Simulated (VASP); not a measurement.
Wanted: the native input for a VASP 6.6.1 run.

```yaml
Task: single point
Functional: r2SCAN
Dispersion: D3(BJ)
Potentials_or_basis: VASP PAW PBE potentials, release 64 (C, O, H, S)
Cutoff: 520 eV
k_mesh: 1 × 1 × 1
Occupations: fermi-dirac, width 0.02 eV
Spin: no spin polarisation
Dipole_correction: no
Further_INCAR_settings: LREAL = Auto; ALGO = Normal; EDIFF = 1e-06; NBANDS = 69
```

H8CS2O:

```xyz
36
Lattice="7.6563 0.0000 0.0000 0.0000 7.6563 0.0000 0.0000 0.0000 7.6563" Properties=species:S:1:pos:R:3 pbc="T T T"
C     7.4633    6.2225    4.0660
C     4.7534    3.0287    6.3830
C     0.5998    1.8481   -0.8441
O     8.2783    5.0404    3.9207
O     4.7587    2.3876    7.6415
O     1.5255    1.7785   -1.8714
H     7.6901    6.9494    3.2441
H     7.9954    4.3849    4.5138
H     6.4320    5.8926    4.0644
H     7.6156    6.7445    4.9713
H     4.0066    2.6201    5.7331
H     5.3668    2.9543    8.0625
H     4.3831    4.0620    6.5185
H     5.6634    2.9114    5.8778
H    -0.2835    2.3071   -1.2370
H     2.2772    1.2376   -1.6254
H     0.3326    0.8869   -0.4417
H     0.9400    2.5056   -0.0327
H     2.0450    5.7259    5.6384
H     2.2616    3.9114    6.3346
H     3.2142   -0.9390    1.4201
H     3.1639    0.9427    0.9007
H     6.8141    5.7044   -0.3722
H     5.1939    5.4306    0.6834
H     2.4707    4.7219    3.6525
H     3.5141    3.2006    2.9497
H     7.1629    3.0290    2.0977
H     7.3943    1.0956    2.1189
H     4.8271    8.3076    4.9540
H     4.2838    6.4481    5.1822
S     1.9637    5.1729    6.8567
S     2.8988    0.2713    1.9883
S     6.5082    5.3454    0.8788
S     3.7303    4.4538    3.1275
S     7.5942    2.1028    2.9357
S     4.5507    7.4852    5.9696
```

One way to write it, as run:

POSCAR

```
H8CS2O
1.0
    7.6562770000      0.0000000000      0.0000000000
    0.0000000000      7.6562770000      0.0000000000
    0.0000000000      0.0000000000      7.6562770000
C O H S
3 3 24 6
Direct
    0.9747949297      0.8127318278      0.5310675149
    0.6208500555      0.3955839111      0.8336950191
    0.0783409482      0.2413836385     -0.1102494071
    1.0812435339      0.6583356375      0.5120896227
    0.6215422979      0.3118486962      0.9980699497
    0.1992482769      0.2322930584     -0.2444268931
    1.0044176824      0.9076735338      0.4237176894
    1.0442934601      0.5727196129      0.5895554719
    0.8400949966      0.7696430001      0.5308585361
    0.9946871045      0.8809111792      0.6493103632
    0.5233091749      0.3422159360      0.7488104205
    0.7009673239      0.3858663943      1.0530575109
    0.5724845117      0.5305450678      0.8513929159
    0.7397067792      0.3802631488      0.7677099457
   -0.0370284408      0.3013344475     -0.1615667772
    0.2974291552      0.1616451442     -0.2122963942
    0.0434414795      0.1158395915     -0.0576912251
    0.1227750772      0.3272608867     -0.0042710053
    0.2671010989      0.7478700157      0.7364414845
    0.2953916114      0.5108749331      0.8273734088
    0.4198123971     -0.1226444654      0.1854817949
    0.4132426243      0.1231277291      0.1176420341
    0.8900017593      0.7450618623     -0.0486137061
    0.6783845464      0.7093003558      0.0892600934
    0.3227025354      0.6167357842      0.4770595421
    0.4589828712      0.4180360768      0.3852655801
    0.9355591497      0.3956230946      0.2739843399
    0.9657827166      0.1430982709      0.2767533097
    0.6304761440      1.0850704592      0.6470507794
    0.5595147615      0.8421978463      0.6768563886
    0.2564823608      0.6756416990      0.8955658214
    0.3786174403      0.0354349771      0.2596954107
    0.8500476145      0.6981722318      0.1147816360
    0.4872211389      0.5817187649      0.4084883554
    0.9918920123      0.2746504600      0.3834370151
    0.5943750468      0.9776553278      0.7797001075
```

INCAR.step1

```
ALGO = Normal
EDIFF = 1E-4
ENCUT = 520
GGA = PE
ISMEAR = -1
LASPH = T
LCHARG = F
LREAL = Auto
LWAVE = T
NBANDS = 69
NELM = 100
PREC = Accurate
SIGMA = 0.02
```

INCAR.step2

```
ALGO = Normal
EDIFF = 1E-6
ENCUT = 520
ISIF = 2
ISMEAR = -1
ISTART = 1
IVDW = 12
LASPH = T
LCHARG = F
LMIXTAU = T
LREAL = Auto
LWAVE = F
METAGGA = R2SCAN
NBANDS = 69
NELM = 100
PREC = Accurate
SIGMA = 0.02
VDW_A1 = 0.49484001
VDW_A2 = 5.73083694
VDW_S6 = 1.0
VDW_S8 = 0.78981345
```

KPOINTS

```
k-points
0
Gamma
  1 1 1
```

Potentials or basis: VASP PAW PBE potentials, release 64 (C, O, H, S).

The run is started by

```sh
$ cat potpaw_PBE.64/C/POTCAR potpaw_PBE.64/O/POTCAR potpaw_PBE.64/H/POTCAR potpaw_PBE.64/S/POTCAR > POTCAR
$ cp INCAR.step1 INCAR
$ mpirun -np 1 vasp_gam > vasp.out
$ cp INCAR.step2 INCAR
$ mpirun -np 1 vasp_gam > vasp.out
```

It gave:

* Pressure: 2.0 GPa
* Largest force: 2.763 eV/Å
* Band gap on the k mesh: 4.66 eV
* Dispersion energy per atom: -0.030 eV

Caveat: the k points lie up to 0.82 Å⁻¹ apart; the PAW data sets were made with another functional, which shifts forces and pressure a little.

Run time: 5.3 min on 1 thread of AMD EPYC 7R43 64-Core Processor (Zen 3), with other jobs on the host, peak memory 0.5 GiB.
